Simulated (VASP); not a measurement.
# Bi (Im-3m) in VASP: notebook

Runs on Bi. Level: LDA. Tasks: single point.

All numbers are computed with VASP 6.6.1; they aren't measurements. Logs are shortened: lines on timing, memory, paths and dates and some standing lists are left out, and cuts for length are marked.

### Step 1. The cell of the first run

The structure is cubic, space group Im-3m (No. 229). Conventional cell: a = 3.921 Å, b = 3.921 Å, c = 3.921 Å, α = 90.00°, β = 90.00°, γ = 90.00°. Within 4.5 Å of Bi (site symmetry m-3m) lie 14 Bi at 3.40 to 3.92 Å.

This isn't the form of Bi at room conditions, which is rhombohedral.

### Step 2. Single point, LDA (30.13 Å³/atom)

INCAR

```
SYSTEM = Bi
PREC     = Accurate       ! precision mode
ENCUT    = 500            ! plane-wave cutoff, eV
EDIFF    = 1E-6           ! SCF threshold, eV
ISMEAR   = 0              ! smearing method
SIGMA    = 0.1            ! smearing width, eV
LREAL    = .False.        ! projectors in reciprocal space
LASPH    = .True.         ! aspherical terms in the spheres
NELM     = 120            ! most SCF steps
ALGO     = Normal         ! electronic algorithm
ISIF     = 2              ! what is computed and relaxed
LWAVE    = .False.        ! write WAVECAR
LCHARG   = .False.        ! write CHGCAR
NBANDS   = 14             ! bands
GGA_COMPAT= .False.
```

KPOINTS

```
regular mesh
0
Gamma
  16 16 16
  0 0 0
```

POSCAR

```
Bi
1.0
   -1.9603607976      1.9603607976      1.9603607976
    1.9603607976     -1.9603607976      1.9603607976
    1.9603607976      1.9603607976     -1.9603607976
Bi
1
Direct
    0.0000000000      0.0000000000      0.0000000000
```

Potentials or basis: VASP PAW LDA potentials, release 64 (Bi_d).

Started as:

```
cat potpaw_LDA.64/Bi_d/POTCAR > POTCAR
mpirun -np 1 vasp_std > vasp.out
```

OUTCAR:

```text
SYSTEM = Bi
   PREC = Accurate
   ENCUT = 500
   EDIFF = 1E-6
   ISMEAR = 0
   LREAL = .False.
   LASPH = .True.
   NELM = 120
   ISIF = 2

 ion  position               nearest neighbor table
   1  0.000  0.000  0.000-

  LATTYP: Found a body centered cubic cell.
 ALAT       =     3.9207215952

  Lattice vectors:

 A1 = (  -1.9603607976,   1.9603607976,   1.9603607976)
 A2 = (   1.9603607976,  -1.9603607976,   1.9603607976)
 A3 = (   1.9603607976,   1.9603607976,  -1.9603607976)

Analysis of symmetry for initial positions (statically):
=====================================================================
 Subroutine PRICEL returns:
 Original cell was already a primitive cell.

 Routine SETGRP: Setting up the symmetry group for a
 body centered cubic supercell.

 Subroutine GETGRP returns: Found 48 space group operations
 (whereof 48 operations were pure point group operations)
 out of a pool of 48 trial point group operations.

The static configuration has the point symmetry O_h .

Analysis of symmetry for dynamics (positions and initial velocities):
=====================================================================
 Subroutine PRICEL returns:
 Original cell was already a primitive cell.

 Routine SETGRP: Setting up the symmetry group for a
 body centered cubic supercell.

 Subroutine GETGRP returns: Found 48 space group operations
 (whereof 48 operations were pure point group operations)
 out of a pool of 48 trial point group operations.

The dynamic configuration has the point symmetry O_h .

 Subroutine INISYM returns: Found 48 space group operations
 (whereof 48 operations are pure point group operations),
 and found     1 'primitive' translations

----------------------------------------------------------------------------------------

                                     Primitive cell

  volume of cell :      30.1348

  direct lattice vectors                    reciprocal lattice vectors
    -1.960360798  1.960360798  1.960360798     0.000000000  0.255055090  0.255055090
     1.960360798 -1.960360798  1.960360798     0.255055090  0.000000000  0.255055090
     1.960360798  1.960360798 -1.960360798     0.255055090  0.255055090  0.000000000

  length of vectors
     3.395444503  3.395444503  3.395444503     0.360702368  0.360702368  0.360702368

  position of ions in fractional coordinates (direct lattice)
     0.000000000  0.000000000  0.000000000

  ion indices of the primitive-cell ions
   primitive index   ion index
                 1           1

----------------------------------------------------------------------------------------

 KPOINTS: regular mesh

Automatic generation of k-mesh.
 Grid dimensions read from file:
 generate k-points for:   16   16   16

 Generating k-lattice:

  Cartesian coordinates                     Fractional coordinates (reciprocal lattice)
     0.000000000  0.015940943  0.015940943     0.062500000  0.000000000  0.000000000
     0.015940943  0.000000000  0.015940943     0.000000000  0.062500000  0.000000000
     0.015940943  0.015940943  0.000000000     0.000000000  0.000000000  0.062500000

  Length of vectors
     0.022543898  0.022543898  0.022543898

  Shift w.r.t. Gamma in fractional coordinates (k-lattice)
     0.000000000  0.000000000  0.000000000

 Subroutine IBZKPT returns following result:
 ===========================================

 Found    145 irreducible k-points:

 Following reciprocal coordinates:
            Coordinates               Weight
  0.000000  0.000000  0.000000      1.000000
  0.062500  0.000000  0.000000     12.000000
  0.125000  0.000000  0.000000     12.000000
  0.187500  0.000000  0.000000     12.000000
  0.250000  0.000000  0.000000     12.000000
  0.312500  0.000000  0.000000     12.000000
[... 16 lines left out ...]
  0.187500  0.187500  0.000000     24.000000
  0.250000  0.187500  0.000000     48.000000
 [... further k-points ...]
   k-points           NKPTS =    145   k-points in BZ     NKDIM =    145   number of bands    NBANDS=     14
   number of dos      NEDOS =    301   number of ions     NIONS =      1
   total plane-waves  NPLWV =  21952
   dimension x,y,z NGX =    28 NGY =   28 NGZ =   28
   dimension x,y,z NGXF=    56 NGYF=   56 NGZF=   56
   ions per type =               1
   NGX,Y,Z   is equivalent  to a cutoff of  13.71, 13.71, 13.71 a.u.
   NGXF,Y,Z  is equivalent  to a cutoff of  27.42, 27.42, 27.42 a.u.
 SYSTEM =  Bi
   PREC   = accura    normal or accurate (medium, high low for compatibility)
   ISTART =      0    job   : 0-new  1-cont  2-samecut
   ICHARG =      2    charge: 1-file 2-atom 10-const
   ISPIN  =      1    spin polarized calculation?
   LNONCOLLINEAR =      F non collinear calculations
   LSORBIT =      F    spin-orbit coupling
   LASPH  =      T    aspherical Exc in radial PAW
   ENCUT  =  500.0 eV  36.75 Ry    6.06 a.u.   6.19  6.19  6.19*2*pi/ulx,y,z
   NELM   =    120;   NELMIN=  2; NELMDL= -5     # of ELM steps
   EDIFF  = 0.1E-05   stopping-criterion for ELM
   LREAL  =      F    real-space projection
   EDIFFG = 0.1E-04   stopping-criterion for IOM
   NSW    =      0    number of steps for IOM
   IBRION =     -1    ionic relax: 0-MD 1-quasi-New 2-CG
   NFREE  =      0    steps in history (QN), initial steepest desc. (CG)
   ISIF   =      2    stress and relaxation
   ISYM   =      2    0-nonsym 1-usesym 2-fastsym
   POTIM  = 0.5000    time-step for ionic-motion
   TEBEG  =    0.0;   TEEND  =   0.0 temperature during run
   PSTRESS=    0.0 pullay stress
   NELECT =      15.0000    total number of electrons
   NUPDOWN=      -1.0000    fix difference up-down
   EMIN   =  10.00;   EMAX   =-10.00  energy-range for DOS
   EFERMI =   0.00;   METHOD = LEGACY
   ISMEAR =     0;   SIGMA  =   0.10  broadening in eV -4-tet -1-fermi 0-gaus
   EFERMI_NEDOS =   21; number of points for ismear=-14 and -15
   IALGO  =     38    algorithm
   IMIX   =      4    mixing-type and parameters
     AMIX     =   0.40;   BMIX     =  1.00
     AMIX_MAG =   1.60;   BMIX_MAG =  1.00
  volume/ion in A,a.u.               =      30.13       203.36
  Fermi-wavevector in a.u.,A,eV,Ry     =   1.297426  2.451780 22.902878  1.683314
  Thomas-Fermi vector in A             =   2.428819
   LORBIT       =      0    0 simple, 1 ext, 2 COOP (PROOUT), +10 PAW based schemes
   GGA     = CA    functional components
   LHFCALC =     F    Hartree Fock is set to
   AEXX    =    0.0000 exact exchange contribution
   IVDW    =     0    specifies the selected vdW correction
   LEPSILON=     F    determine dielectric tensor
   LRPA    =     F    only Hartree local field effects (RPA)
 non-spin polarized calculation
 Gauss-broadening in eV      SIGMA  =   0.10
  energy-cutoff  :      500.00
  volume of cell :       30.13
 maximum number of plane-waves:       784
 NGX is ok and might be reduce to    28

 number of electron      14.9999998 magnetization

 Free energy of the ion-electron system (eV)
  ---------------------------------------------------
  ext. energy  EPLUGINS =         0.00000000
  ---------------------------------------------------
  free energy    TOTEN  =        -4.46341645 eV

  energy without entropy =       -4.45973351  energy(sigma->0) =       -4.46157498

 E-fermi :   8.0584     XC(G=0): -10.6843

 val. band max:        8.0265212474   @ k =   0.2500   0.2500   0.1250
 cond. band min:       8.0776189104   @ k =   0.3125   0.1250   0.0625
 fundamental gap:      0.0510976630
 Fermi energy:         8.0584121222

 k-point     1 :       0.0000    0.0000    0.0000
  band No.  band energies     occupation
      1     -14.9190      2.00000
      2     -14.9190      2.00000
      3     -14.9190      2.00000
      4     -14.7734      2.00000
      5     -14.7734      2.00000
      6      -5.6778      2.00000
      7      13.3627      0.00000
      8      13.3627      0.00000
      9      13.3627      0.00000
     10      17.7340      0.00000
     11      18.6102      0.00000
     12      18.6102      0.00000
     13      18.6102      0.00000
     14      20.0078      0.00000

 k-point     2 :       0.0625    0.0000    0.0000
  band No.  band energies     occupation
      1     -14.9207      2.00000
      2     -14.9161      2.00000
      3     -14.9102      2.00000
      4     -14.7754      2.00000
      5     -14.7737      2.00000
      6      -5.6038      2.00000
      7      12.5680      0.00000
      8      13.1283      0.00000
      9      13.2931      0.00000
     10      17.8095      0.00000
     11      18.2309      0.00000
     12      18.4010      0.00000
     13      18.4916      0.00000
     14      20.3302      0.00000

 k-point     3 :       0.1250    0.0000    0.0000
  band No.  band energies     occupation
      1     -14.9256      2.00000
      2     -14.9082      2.00000
      3     -14.8850      2.00000
      4     -14.7808      2.00000
      5     -14.7746      2.00000
      6      -5.3828      2.00000
      7      10.9332      0.00000
      8      12.5477      0.00000
      9      13.0906      0.00000
     10      16.8244      0.00000
     11      17.6233      0.00000
     12      18.3563      0.00000
     13      19.3863      0.00000
     14      21.1676      0.00000

 k-point     4 :       0.1875    0.0000    0.0000
  band No.  band energies     occupation
      1     -14.9330      2.00000
      2     -14.8982      2.00000
      3     -14.8470      2.00000
      4     -14.7876      2.00000
      5     -14.7759      2.00000
      6      -5.0194      2.00000
      7       9.1139      0.00000
      8      11.8317      0.00000
      9      12.7848      0.00000
     10      15.9890      0.00000
     11      17.0684      0.00000
     12      18.4250      0.00000
     13      20.0196      0.00000
     14      22.3190      0.00000

 k-point     5 :       0.2500    0.0000    0.0000
  band No.  band energies     occupation
      1     -14.9416      2.00000
      2     -14.8899      2.00000
      3     -14.8018      2.00000
      4     -14.7924      2.00000
      5     -14.7775      2.00000
      6      -4.5245      2.00000
      7       7.3287      2.00000
      8      11.1283      0.00000
      9      12.4325      0.00000
     10      15.3333      0.00000
     11      16.6084      0.00000
[... 276 lines left out ...]
 k-point    22 :       0.4375    0.1250    0.0000
  band No.  band energies     occupation
      1     -14.9492      2.00000
      2     -14.8818      2.00000
      3     -14.7873      2.00000
      4     -14.7826      2.00000
      5     -14.6956      2.00000
      6      -2.3314      2.00000
      7       3.0950      2.00000
      8       8.2854      0.00133
      9      10.8949      0.00000
     10      15.2722      0.00000
     11      17.6334      0.00000
     12      19.9476      0.00000
     13      21.0196      0.00000
     14      26.0272      0.00000

 k-point    23 :       0.1875    0.1875    0.0000
  band No.  band energies     occupation
      1     -14.9310      2.00000
      2     -14.8843      2.00000
      3     -14.7984      2.00000
      4     -14.7850      2.00000
      5     -14.7578      2.00000
      6      -3.7922      2.00000
      7       6.0804      2.00000
      8       8.8470      0.00000
      9      11.3826      0.00000
     10      16.3485      0.00000
     11      17.2063      0.00000
     12      19.7930      0.00000
     13      21.0170      0.00000
     14      22.6217      0.00000

 k-point    24 :       0.2500    0.1875    0.0000
  band No.  band energies     occupation
      1     -14.9334      2.00000
      2     -14.8739      2.00000
      3     -14.7961      2.00000
      4     -14.7882      2.00000
      5     -14.7351      2.00000
      6      -3.1992      2.00000
      7       5.0254      2.00000
      8       7.9402      1.90531
      9      11.0444      0.00000
     10      16.2036      0.00000
     11      17.6154      0.00000
     12      19.9252      0.00000
     13      22.1032      0.00000
     14      22.4172      0.00000

 [... further k-points ...]

------------------------ aborting loop because EDIFF is reached ----------------------------------------

  FORCE on cell =-STRESS in cart. coord.  units (eV):
  Direction    XX          YY          ZZ          XY          YZ          ZX
  --------------------------------------------------------------------------------------
  -------------------------------------------------------------------------------------
  Total       -0.3017874     -0.3017874     -0.3017874      0.0000000      0.0000000      0.0000000
  in kB      -16.0451461    -16.0451461    -16.0451461      0.0000000      0.0000000      0.0000000
  external PRESSURE =     -16.0451461 kB  Pullay stress =       0.0000000 kB

 VOLUME and BASIS-vectors are now :
 -----------------------------------------------------------------------------
  energy-cutoff  :      500.00
  volume of cell :       30.13
      direct lattice vectors                 reciprocal lattice vectors
    -1.960360798  1.960360798  1.960360798     0.000000000  0.255055090  0.255055090
     1.960360798 -1.960360798  1.960360798     0.255055090  0.000000000  0.255055090
     1.960360798  1.960360798 -1.960360798     0.255055090  0.255055090  0.000000000

 POSITION                                       TOTAL-FORCE (eV/Angst)
 -----------------------------------------------------------------------------------
      0.00000      0.00000      0.00000        -0.000000      0.000000     -0.000000
 -----------------------------------------------------------------------------------
    total drift:                               -0.000000     -0.000000     -0.000000

  FREE ENERGIE OF THE ION-ELECTRON SYSTEM (eV)
  ---------------------------------------------------
  free  energy   TOTEN  =        -4.4634164463 eV

  energy  without entropy=       -4.4597335100  energy(sigma->0) =       -4.46157498
```

It took 28 s on 1 thread of Intel Xeon 8481C, shared host; peak memory 0.18 GiB.

What came out:

| Property | Result |
| --- | --- |
| Free energy | -4.4634 eV |
| Pressure | -1.6 GPa |
| Band gap on the k mesh | zero (an odd number of electrons rules out a gap without spin polarisation) |

Levels at points of the mesh, in eV from the Fermi level:
```csv
k point,band 3,band 4,band 5,band 6,band 7,band 8,band 9,band 10,band 11,band 12
"(0.00, 0.00, 0.00)",-22.98,-22.83,-22.83,-13.74,5.30,5.30,5.30,9.68,10.55,10.55
"(0.50, 0.00, 0.00)",-22.84,-22.84,-22.74,-10.52,-5.23,1.62,3.53,6.18,7.74,12.61
"(0.50, 0.50, 0.50)",-22.76,-22.76,-22.76,-8.27,-1.87,-1.87,-1.87,3.60,3.60,15.45
```

Caveat: spin-orbit coupling is left out, which moves the levels of the heavy elements.

### Step 3. Single point, LDA (31.01 Å³/atom)

This run uses another cell than the first one, of 31.01 Å³/atom.

INCAR

```
ALGO = Normal
EDIFF = 1E-6
ENCUT = 500
GGA = CA
GGA_COMPAT = False
ISIF = 2
ISMEAR = 0
LASPH = True
LCHARG = False
LREAL = False
LWAVE = False
NBANDS = 14
NELM = 120
PREC = Accurate
SIGMA = 0.1
```

KPOINTS

```
k-points
0
Gamma
  16 16 16
```

POSCAR

```
Bi
1.0
   -1.9792115771      1.9792115771      1.9792115771
    1.9792115771     -1.9792115771      1.9792115771
    1.9792115771      1.9792115771     -1.9792115771
Bi
1
Direct
    0.0000000000      0.0000000000      0.0000000000
```

Potentials or basis: VASP PAW LDA potentials, release 64 (Bi_d).

Started as:

```
cat potpaw_LDA.64/Bi_d/POTCAR > POTCAR
mpirun -np 1 vasp_std > vasp.out
```

Run time: 66 s. Hardware: 1 thread of Intel Xeon 8481C, shared host; peak memory 0.18 GiB.

The run converged. Its results:

| Property | Result |
| --- | --- |
| Free energy | -4.4506 eV |
| Pressure | -3.0 GPa |
| Band gap on the k mesh | zero (an odd number of electrons rules out a gap without spin polarisation) |

Levels at points of the mesh, in eV from the Fermi level:
| k point | band 3 | band 4 | band 5 | band 6 | band 7 | band 8 | band 9 | band 10 | band 11 | band 12 |
| --- | --- | --- | --- | --- | --- | --- | --- | --- | --- | --- |
| (0.00, 0.00, 0.00) | -22.95 | -22.81 | -22.81 | -13.53 | 5.10 | 5.10 | 5.10 | 9.30 | 10.55 | 10.55 |
| (0.50, 0.00, 0.00) | -22.82 | -22.82 | -22.73 | -10.47 | -5.05 | 1.57 | 3.46 | 6.08 | 7.67 | 12.45 |
| (0.50, 0.50, 0.50) | -22.75 | -22.75 | -22.75 | -8.36 | -1.80 | -1.80 | -1.80 | 3.63 | 3.63 | 15.37 |

Caveat: the cell stands under tension; spin-orbit coupling is left out, which moves the levels of the heavy elements.

The gap in the log of VASP goes by the Fermi energy; the results here count the filled bands.